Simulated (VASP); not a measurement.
# LiReS4O2 (P1) in VASP: a series of runs

Runs on LiReS4O2. Level: PBE. Tasks: single point.

Everything below comes from runs of VASP 6.6.1. Logs are shortened: lines on timing, memory, paths and dates and some standing lists are left out, and cuts for length are marked.

## Step 1: The cell of the first run

The typed cell holds 16 atoms: a = 5.504 Å, b = 5.495 Å, c = 10.300 Å, α = 89.97°, β = 90.17°, γ = 89.80°.

## Step 2: Single point, PBE

Contents of INCAR:

```
SYSTEM = LiReS4O2
PREC = Accurate
ENCUT = 650
EDIFF = 1E-6
ISMEAR = -1
SIGMA = 0.05
LREAL = .False.
LASPH = .True.
NELM = 120
ALGO = Normal
ISIF = 2
LWAVE = .False.
LCHARG = .False.
GGA = PE
NBANDS = 60
GGA_COMPAT = .False.
```

Contents of KPOINTS:

```
Automatic mesh
0
Gamma
  3 3 2
  0 0 0
```

Contents of POSCAR:

```
LiReS4O2
1.0
    5.5042730000      0.0096890000     -0.0080390000
    0.0096890000      5.4948390000      0.0013230000
   -0.0151020000      0.0024860000     10.3004040000
Re S O Li
2 8 4 2
Direct
    0.9835501238      0.5090325290      0.7842277166
    0.5241568523      0.0167029038      0.2106505336
    0.1783283939      0.2610234462      0.2636220140
    0.3023497932      0.7672730248      0.7320163838
    0.7952373403      0.7115446080      0.2541766847
    0.7181261645      0.2108731175      0.7426570871
    0.1655080646      0.3092358767      0.5889125708
    0.3205832821      0.8263400130      0.4036758093
    0.8259121274      0.7019511984      0.5888642646
    0.6915901973      0.1789172326      0.3925161563
    0.1895347536      0.3166655479      0.8915507315
    0.3223766295      0.8194670464      0.1061974298
    0.8175629191      0.6895305031      0.8879858634
    0.6757736198      0.2076868736      0.1063943486
   -0.0240159055      0.4885474670      0.4050745571
    0.5102787500      1.0220781156      0.5922037545
```

Potentials or basis: VASP PAW PBE potentials, release 64 (Re, S, O, Li_sv).

On the command line:

```sh
> cat potpaw_PBE.64/Re/POTCAR potpaw_PBE.64/S/POTCAR potpaw_PBE.64/O/POTCAR potpaw_PBE.64/Li_sv/POTCAR > POTCAR
> mpirun -np 1 vasp_std > vasp.out
```

OUTCAR:

```text
SYSTEM = LiReS4O2
   PREC = Accurate
   ENCUT = 650
   EDIFF = 1E-6
   ISMEAR = -1
   LREAL = .False.
   LASPH = .True.
   NELM = 120
   ISIF = 2
   GGA = PE

 ion  position               nearest neighbor table
   1  0.984  0.509  0.784-  13 1.72  11 1.90   6 2.24   4 2.32   9 2.43   7 2.50
   2  0.524  0.017  0.211-  14 1.72  12 1.89  10 2.27   5 2.28   3 2.39   8 2.51
   3  0.178  0.261  0.264-  15 2.22   2 2.39
   4  0.302  0.767  0.732-  16 2.32   1 2.32
   5  0.795  0.712  0.254-  15 2.21   2 2.28
   6  0.718  0.211  0.743-  16 2.19   1 2.24
   7  0.166  0.309  0.589-  15 2.37  16 2.46   1 2.50
   8  0.321  0.826  0.404-  16 2.45   2 2.51  15 2.66
   9  0.826  0.702  0.589-  15 2.38   1 2.43  16 2.47
  10  0.692  0.179  0.393-   2 2.27  15 2.32  16 2.45
  11  0.190  0.317  0.892-   1 1.90
  12  0.322  0.819  0.106-   2 1.89
  13  0.818  0.690  0.888-   1 1.72
  14  0.676  0.208  0.106-   2 1.72
  15  0.976  0.489  0.405-   5 2.21   3 2.22  10 2.32   7 2.37   9 2.38   8 2.66
  16  0.510  0.022  0.592-   6 2.19   4 2.32  10 2.45   8 2.45   7 2.46   9 2.47

  LATTYP: Found a triclinic cell.
 ALAT       =     5.5042873981
 B/A-ratio  =     1.4105100835
 C/A-ratio  =     3.3908755734
 COS(alpha) =     0.0001008184
 COS(beta)  =     0.5902777294
 COS(gamma) =     0.7064698512

  Lattice vectors:

 A1 = (  -5.5042730000,  -0.0096890000,   0.0080390000)
 A2 = (  -5.4945840000,   5.4851500000,   0.0093620000)
 A3 = ( -11.0128220000, -11.0115420000, -10.2869720000)

Analysis of symmetry for initial positions (statically):
=====================================================================
 Subroutine PRICEL returns:
 Original cell was already a primitive cell.

 Routine SETGRP: Setting up the symmetry group for a
 triclinic supercell.

 Subroutine GETGRP returns: Found  1 space group operations
 (whereof  1 operations were pure point group operations)
 out of a pool of  2 trial point group operations.

The static configuration has the point symmetry C_1 .

Analysis of symmetry for dynamics (positions and initial velocities):
=====================================================================
 Subroutine PRICEL returns:
 Original cell was already a primitive cell.

 Routine SETGRP: Setting up the symmetry group for a
 triclinic supercell.

 Subroutine GETGRP returns: Found  1 space group operations
 (whereof  1 operations were pure point group operations)
 out of a pool of  2 trial point group operations.

The dynamic configuration has the point symmetry C_1 .

 Subroutine INISYM returns: Found  1 space group operations
[... 117 lines left out ...]
   ISYM   =      2    0-nonsym 1-usesym 2-fastsym
   POTIM  = 0.5000    time-step for ionic-motion
   TEBEG  =    0.0;   TEEND  =   0.0 temperature during run
   PSTRESS=    0.0 pullay stress
   NELECT =      92.0000    total number of electrons
   NUPDOWN=      -1.0000    fix difference up-down
   EMIN   =  10.00;   EMAX   =-10.00  energy-range for DOS
   EFERMI =   0.00;   METHOD = LEGACY
   ISMEAR =    -1;   SIGMA  =   0.05  broadening in eV -4-tet -1-fermi 0-gaus
   EFERMI_NEDOS =   21; number of points for ismear=-14 and -15
   IALGO  =     38    algorithm
   IMIX   =      4    mixing-type and parameters
     AMIX     =   0.40;   BMIX     =  1.00
     AMIX_MAG =   1.60;   BMIX_MAG =  1.00
  volume/ion in A,a.u.               =      19.47       131.40
  Fermi-wavevector in a.u.,A,eV,Ry     =   1.090189  2.060159 16.170689  1.188512
  Thomas-Fermi vector in A             =   2.226408
   LORBIT       =      0    0 simple, 1 ext, 2 COOP (PROOUT), +10 PAW based schemes
   GGA     = PE    functional components
   LHFCALC =     F    Hartree Fock is set to
   AEXX    =    0.0000 exact exchange contribution
   IVDW    =     0    specifies the selected vdW correction
   LEPSILON=     F    determine dielectric tensor
   LRPA    =     F    only Hartree local field effects (RPA)
 non-spin polarized calculation
  energy-cutoff  :      650.00
  volume of cell :      311.54
 maximum number of plane-waves:     11751
 NGX is ok and might be reduce to    48

 number of electron      92.0000002 magnetization

 Free energy of the ion-electron system (eV)
  ---------------------------------------------------
  ext. energy  EPLUGINS =         0.00000000
  ---------------------------------------------------
  free energy    TOTEN  =       -83.08154362 eV

  energy without entropy =      -82.94853367  energy(sigma->0) =      -83.01503864

 E-fermi :   1.5100     XC(G=0):  -8.9226

 val. band max:        1.5071267224   @ k =   0.3333   0.0000   0.0000
 cond. band min:       1.5248973742   @ k =   0.3333   0.3333   0.5000
 fundamental gap:      0.0177706518
 Fermi energy:         1.5100165556

 k-point     1 :       0.0000    0.0000    0.0000
  band No.  band energies     occupation
      1     -42.8677      2.00000
      2     -42.7787      2.00000
      3     -16.5396      2.00000
      4     -16.5030      2.00000
      5     -15.1734      2.00000
      6     -15.1375      2.00000
[... 599 lines left out ...]
     57       5.5647      0.00000
     58       6.0103      0.00000
 [bands above 58 left out]

------------------------ aborting loop because EDIFF is reached ----------------------------------------

  FORCE on cell =-STRESS in cart. coord.  units (eV):
  Direction    XX          YY          ZZ          XY          YZ          ZX
  --------------------------------------------------------------------------------------
  -------------------------------------------------------------------------------------
  Total       -0.8511907     -1.1277824      6.1952715      2.2544193      2.5566555     -4.5025100
  in kB       -4.3775444     -5.8000133     31.8613396     11.5941356     13.1484906    -23.1557248
  external PRESSURE =       7.2279273 kB  Pullay stress =       0.0000000 kB

 VOLUME and BASIS-vectors are now :
 -----------------------------------------------------------------------------
  energy-cutoff  :      650.00
  volume of cell :      311.54
      direct lattice vectors                 reciprocal lattice vectors
     5.504273000  0.009689000 -0.008039000     0.181677988 -0.000320415  0.000266446
     0.009689000  5.494839000  0.001323000    -0.000320415  0.181989529 -0.000044393
    -0.015102000  0.002486000 10.300404000     0.000141833 -0.000023625  0.097083784

 POSITION                                       TOTAL-FORCE (eV/Angst)
 -----------------------------------------------------------------------------------
      5.40682      2.80853      8.07063         2.948149     -2.779195      3.999538
      2.88208      0.09738      2.16559        -3.172205     -3.522349     -4.618237
      0.98012      1.43667      2.71432         0.574238     -0.703818      0.077382
      1.66060      4.22079      7.53865        -0.219004     -0.085956     -0.249012
      4.38026      3.91816      2.61267         0.063881      0.286746     -0.419589
      3.94359      1.16752      7.64417        -0.174452     -0.171668      0.113017
[... 8 lines left out ...]
      5.37070      2.69495      4.16523         0.316019      0.353466      0.533918
      2.79998      0.12773      6.09587        -0.276091     -0.139808     -0.559200
 -----------------------------------------------------------------------------------
    total drift:                                0.000465     -0.000681      0.000819

  FREE ENERGIE OF THE ION-ELECTRON SYSTEM (eV)
  ---------------------------------------------------
  free  energy   TOTEN  =       -83.0815436188 eV

  energy  without entropy=      -82.9485336680  energy(sigma->0) =      -83.01503864
```

Wall time 10 min (1 thread of Intel Xeon Platinum 8259CL at 2.50GHz (Skylake/Cascade Lake), shared host); peak memory 0.63 GiB.

Results:

- Free energy: -83.0815 eV
- Pressure: 0.7 GPa
- Largest force: 6.618 eV/Å
- Band gap on the k mesh: 0.02 eV (least direct gap 0.03 eV)

Forces in eV/Å, atoms in the order of the input:
```
Re   2.948 -2.779  4.000
Re  -3.172 -3.522 -4.618
S    0.574 -0.704  0.077
S   -0.219 -0.086 -0.249
S    0.064  0.287 -0.420
S   -0.174 -0.172  0.113
S    0.176  0.212 -0.008
S   -0.497  0.554  0.043
S    0.150  0.204  0.059
S    0.336  0.493  1.422
O   -2.162  2.235 -2.459
O    2.049  1.949  2.163
O   -0.403  0.557  0.214
O    0.290  0.559 -0.312
Li   0.316  0.353  0.534
Li  -0.276 -0.140 -0.559
```

Levels at points of the mesh, in eV from the valence-band top:
```
           k point  band 43  band 44  band 45  band 46  band 47  band 48  band 49  band 50
(0.00, 0.00, 0.00)    -0.48    -0.41    -0.11    -0.04     0.04     0.70     0.77     0.84
(0.00, 0.00, 0.50)    -0.58    -0.49    -0.13    -0.01     0.02     0.71     0.76     0.83
```

Caveat: spin-orbit coupling is left out, which moves the levels of the heavy elements; forces of over 1 eV/Å act on the atoms, so gaps and moduli don't describe the material at rest. A k mesh can miss the band edges.

## Step 3: Single point, PBE

Contents of INCAR:

```
SYSTEM = LiReS4O2
PREC     = Accurate       ! precision mode
ENCUT    = 650            ! plane-wave cutoff, eV
EDIFF    = 1E-6           ! SCF threshold, eV
ISMEAR   = -1             ! smearing method
SIGMA    = 0.05           ! smearing width, eV
LREAL    = .FALSE.        ! projectors in reciprocal space
LASPH    = .TRUE.         ! aspherical terms in the spheres
NELM     = 120            ! most SCF steps
ALGO     = Normal         ! electronic algorithm
ISIF     = 2              ! what is computed and relaxed
LWAVE    = .FALSE.        ! write WAVECAR
LCHARG   = .FALSE.        ! write CHGCAR
GGA      = PE             ! functional
NBANDS   = 60             ! bands
GGA_COMPAT= .FALSE.
```

Contents of KPOINTS:

```
Automatic mesh
0
G
  3 3 2
  0 0 0
```

Contents of POSCAR:

```
LiReS4O2
1.0
    5.5042730000      0.0096890000     -0.0080390000
    0.0096890000      5.4948390000      0.0013230000
   -0.0151020000      0.0024860000     10.3004040000
Re S O Li
2 8 4 2
Direct
    0.9846882695      0.5041120403      0.7863459500
    0.5235092188      0.0202979178      0.2083382978
    0.1789626472      0.2571327279      0.2639137741
    0.3088526031      0.7734565821      0.7325562748
    0.7963770894      0.7111368876      0.2522921665
    0.7232785076      0.2027949041      0.7440895656
    0.1600310916      0.3124655685      0.5886833272
    0.3178842452      0.8288994863      0.4037792923
    0.8272968270      0.6987708304      0.5877353127
    0.6910988307      0.1774254898      0.3927764396
    0.1726507235      0.3324163058      0.8809758484
    0.3448659662      0.8331143091      0.1176977298
    0.8239991176      0.6851157714      0.8855238805
    0.6572893610      0.2083971531      0.1125177459
   -0.0340428774      0.4843504363      0.4007138491
    0.5149678317      1.0391669590      0.5858177998
```

Potentials or basis: VASP PAW PBE potentials, release 64 (Re, S, O, Li_sv).

On the command line:

```sh
> cat potpaw_PBE.64/Re/POTCAR potpaw_PBE.64/S/POTCAR potpaw_PBE.64/O/POTCAR potpaw_PBE.64/Li_sv/POTCAR > POTCAR
> mpirun -np 1 vasp_std > vasp.out
```

OUTCAR:

```text
SYSTEM = LiReS4O2
   PREC = Accurate
   ENCUT = 650
   EDIFF = 1E-6
   ISMEAR = -1
   LREAL = .FALSE.
   LASPH = .TRUE.
   NELM = 120
   ISIF = 2
   GGA = PE

 ion  position               nearest neighbor table
   1  0.985  0.504  0.786-  13 1.68  11 1.70   6 2.24   4 2.39   9 2.46   7 2.49
   2  0.524  0.020  0.208-  14 1.61  12 1.70  10 2.28   5 2.31   3 2.37   8 2.54
   3  0.179  0.257  0.264-  15 2.22   2 2.37
   4  0.309  0.773  0.733-   1 2.39  16 2.39
   5  0.796  0.711  0.252-  15 2.18   2 2.31
   6  0.723  0.203  0.744-  16 2.19   1 2.24
   7  0.160  0.312  0.589-  15 2.40  16 2.46   1 2.49
   8  0.318  0.829  0.404-  16 2.45   2 2.54
   9  0.827  0.699  0.588-  15 2.38   1 2.46  16 2.54
  10  0.691  0.177  0.393-  15 2.27   2 2.28  16 2.34
  11  0.173  0.332  0.881-   1 1.70
  12  0.345  0.833  0.118-   2 1.70
  13  0.824  0.685  0.886-   1 1.68
  14  0.657  0.208  0.113-   2 1.61
  15  0.966  0.484  0.401-   5 2.18   3 2.22  10 2.27   9 2.38   7 2.40
  16  0.515  0.039  0.586-   6 2.19  10 2.34   4 2.39   8 2.45   7 2.46   9 2.54

  LATTYP: Found a triclinic cell.
 ALAT       =     5.5042873981
 B/A-ratio  =     1.4105100835
 C/A-ratio  =     3.3908755734
 COS(alpha) =     0.0001008184
 COS(beta)  =     0.5902777294
 COS(gamma) =     0.7064698512

  Lattice vectors:

 A1 = (  -5.5042730000,  -0.0096890000,   0.0080390000)
 A2 = (  -5.4945840000,   5.4851500000,   0.0093620000)
 A3 = ( -11.0128220000, -11.0115420000, -10.2869720000)

Analysis of symmetry for initial positions (statically):
=====================================================================
 Subroutine PRICEL returns:
 Original cell was already a primitive cell.

 Routine SETGRP: Setting up the symmetry group for a
 triclinic supercell.

 Subroutine GETGRP returns: Found  1 space group operations
 (whereof  1 operations were pure point group operations)
 out of a pool of  2 trial point group operations.

The static configuration has the point symmetry C_1 .
[... 149 lines left out ...]
  Thomas-Fermi vector in A             =   2.226408
   LORBIT       =      0    0 simple, 1 ext, 2 COOP (PROOUT), +10 PAW based schemes
   GGA     = PE    functional components
   LHFCALC =     F    Hartree Fock is set to
   AEXX    =    0.0000 exact exchange contribution
   IVDW    =     0    specifies the selected vdW correction
   LEPSILON=     F    determine dielectric tensor
   LRPA    =     F    only Hartree local field effects (RPA)
 non-spin polarized calculation
  energy-cutoff  :      650.00
  volume of cell :      311.54
 maximum number of plane-waves:     11751
 NGX is ok and might be reduce to    48

 number of electron      91.9999992 magnetization

 Free energy of the ion-electron system (eV)
  ---------------------------------------------------
  ext. energy  EPLUGINS =         0.00000000
  ---------------------------------------------------
  free energy    TOTEN  =       -83.09003741 eV

  energy without entropy =      -82.95726326  energy(sigma->0) =      -83.02365034

 E-fermi :   1.6392     XC(G=0):  -8.8667

 val. band max:        1.6304086462   @ k =   0.3333   0.0000   0.0000
 cond. band min:       1.6442126772   @ k =   0.3333   0.3333   0.5000
 fundamental gap:      0.0138040310
 Fermi energy:         1.6391778086

 k-point     1 :       0.0000    0.0000    0.0000
  band No.  band energies     occupation
      1     -42.7307      2.00000
      2     -42.6538      2.00000
      3     -17.2270      2.00000
      4     -16.7121      2.00000
      5     -16.2940      2.00000
      6     -16.2392      2.00000
[... 599 lines left out ...]
     57       5.7405      0.00000
     58       6.3138      0.00000
 [bands above 58 left out]

------------------------ aborting loop because EDIFF is reached ----------------------------------------

  FORCE on cell =-STRESS in cart. coord.  units (eV):
  Direction    XX          YY          ZZ          XY          YZ          ZX
  --------------------------------------------------------------------------------------
  -------------------------------------------------------------------------------------
  Total       12.6775564     13.3010224     24.2592344      4.3158710     -0.0439553     -1.4904212
  in kB       65.1987459     68.4051367    124.7615551     22.1958683     -0.2260555     -7.6650099
  external PRESSURE =      86.1218126 kB  Pullay stress =       0.0000000 kB

 VOLUME and BASIS-vectors are now :
 -----------------------------------------------------------------------------
  energy-cutoff  :      650.00
  volume of cell :      311.54
      direct lattice vectors                 reciprocal lattice vectors
     5.504273000  0.009689000 -0.008039000     0.181677988 -0.000320415  0.000266446
     0.009689000  5.494839000  0.001323000    -0.000320415  0.181989529 -0.000044393
    -0.015102000  0.002486000 10.300404000     0.000141833 -0.000023625  0.097083784

 POSITION                                       TOTAL-FORCE (eV/Angst)
 -----------------------------------------------------------------------------------
      5.41300      2.78151      8.09243         1.089428     -0.856209     -1.031855
      2.87859      0.11712      2.14179        -3.122522     -5.024293      3.177364
      0.98357      1.41529      2.71732         0.271020     -0.606814      0.357454
      1.69644      4.25483      7.54417        -0.329827     -0.125581     -0.407050
      4.38656      3.91593      2.59325         0.308090      0.406367     -0.373007
      3.97185      1.12318      7.65888        -0.399279     -0.401013     -0.029163
[... 8 lines left out ...]
      5.31553      2.67178      4.12039         0.455947      0.383203      0.681573
      2.82606      0.22166      6.03007        -0.379710     -0.278890     -0.326908
 -----------------------------------------------------------------------------------
    total drift:                                0.001146      0.000101      0.000409

  FREE ENERGIE OF THE ION-ELECTRON SYSTEM (eV)
  ---------------------------------------------------
  free  energy   TOTEN  =       -83.0900374116 eV

  energy  without entropy=      -82.9572632648  energy(sigma->0) =      -83.02365034
```

Run time: 10 min. Hardware: 1 thread of Intel Xeon Platinum 8259CL at 2.50GHz (Skylake/Cascade Lake), shared host; peak memory 0.61 GiB.

Results:

| Property | Result |
| --- | --- |
| Free energy | -83.0900 eV |
| Pressure | 8.6 GPa |
| Largest force | 8.551 eV/Å |
| Band gap on the k mesh | 0.01 eV (least direct gap 0.06 eV) |

Forces in eV/Å, atoms in the order of the input:
```
Re   1.089 -0.856 -1.032
Re  -3.123 -5.024  3.177
S    0.271 -0.607  0.357
S   -0.330 -0.126 -0.407
S    0.308  0.406 -0.373
S   -0.399 -0.401 -0.029
S    0.047  0.408 -0.227
S   -0.680  0.695  0.165
S    0.240  0.153 -0.003
S    0.447  0.391  1.714
O    1.573 -1.056  1.399
O   -1.572 -1.748 -1.778
O   -1.833  2.186  1.979
O    3.884  5.474 -5.298
Li   0.456  0.383  0.682
Li  -0.380 -0.279 -0.327
```

Stress tensor (GPa, compression positive):
```
 6.52  2.22 -0.77
 2.22  6.84 -0.02
-0.77 -0.02 12.48
```

Caveat: the stress differs along the axes, from 7 to 12 GPa; spin-orbit coupling is left out, which moves the levels of the heavy elements; forces of over 1 eV/Å act on the atoms, so gaps and moduli don't describe the material at rest. A k mesh can miss the band edges.
